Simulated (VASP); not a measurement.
Wanted: the native input for a VASP 6.6.1 run.

```
Task                   : single point
Functional             : LDA
Potentials or basis    : VASP PAW LDA potentials, release 64 (Si)
Cutoff                 : 520 eV
k mesh                 : 2 × 2 × 2
Occupations            : gaussian, width 0.05 eV
Spin                   : no spin polarisation
Dipole correction      : no
Further INCAR settings : LREAL = Auto; ALGO = Normal; EDIFF = 1e-06; NBANDS = 48
```

The structure of Si (a cell with a defect) lies in POSCAR:

```
Si
1.0
    0.0000000000      5.4300000000      5.4300000000
    5.4300000000      0.0000000000      5.4300000000
    5.4300000000      5.4300000000      0.0000000000
Si
17
Direct
   -0.0000465009      0.0005645488     -0.0011415285
    0.1212393186      0.1222538674      0.1280971455
    0.0000865562      0.0007029466      0.5002740331
    0.1248724678      0.1250783610      0.6249774401
   -0.0065548803      0.5023333333      0.0018057090
    0.1212003683      0.6283605893      0.1280764273
    0.0000642726      0.4989482505      0.5002510129
    0.1213466851      0.6285242173      0.6215781768
    0.5013933702     -0.0051184162      0.0015834254
    0.6278411602      0.1220074586      0.1279930939
    0.4987532228      0.0005384899      0.5001101289
    0.6279151934      0.1222430018      0.6214571823
    0.5013051565      0.5019742173      0.0014941068
    0.6241509208      0.6255905157      0.1243247698
    0.5016253223      0.5023387661      0.4936168508
    0.6278983425      0.6283379374      0.6214145488
    0.3741111418      0.3756175875      0.8742949355
```

These files were run (other wordings do the same):

INCAR

```
SYSTEM = Si
PREC = Accurate ; ENCUT = 520
EDIFF = 1E-6 ; ISMEAR = 0
SIGMA = 0.05 ; LREAL = Auto
LASPH = .True. ; NELM = 60
ALGO = Normal ; ISIF = 2
LWAVE = .False. ; LCHARG = .False.
GGA = CA ; NBANDS = 48
```

KPOINTS

```
regular mesh
0
Gamma
  2 2 2
  0 0 0
```

Potentials or basis: VASP PAW LDA potentials, release 64 (Si).

Run with:

```console
$ cat potpaw_LDA.64/Si/POTCAR > POTCAR
$ mpirun -np 1 vasp_std > vasp.out
```

It gave:

```yaml
Pressure: 1.8 GPa
Largest_force: 0.035 eV/Å
Band_gap_on_the_k_mesh: zero (bands 34 and 35 overlap by 0.24 eV)
```

Caveat: the k points lie up to 0.50 Å⁻¹ apart.

Run time: 99 s on 1 thread of Intel(R) Xeon(R) 6975P-C (Granite Rapids), on a shared host, peak memory 0.37 GiB.
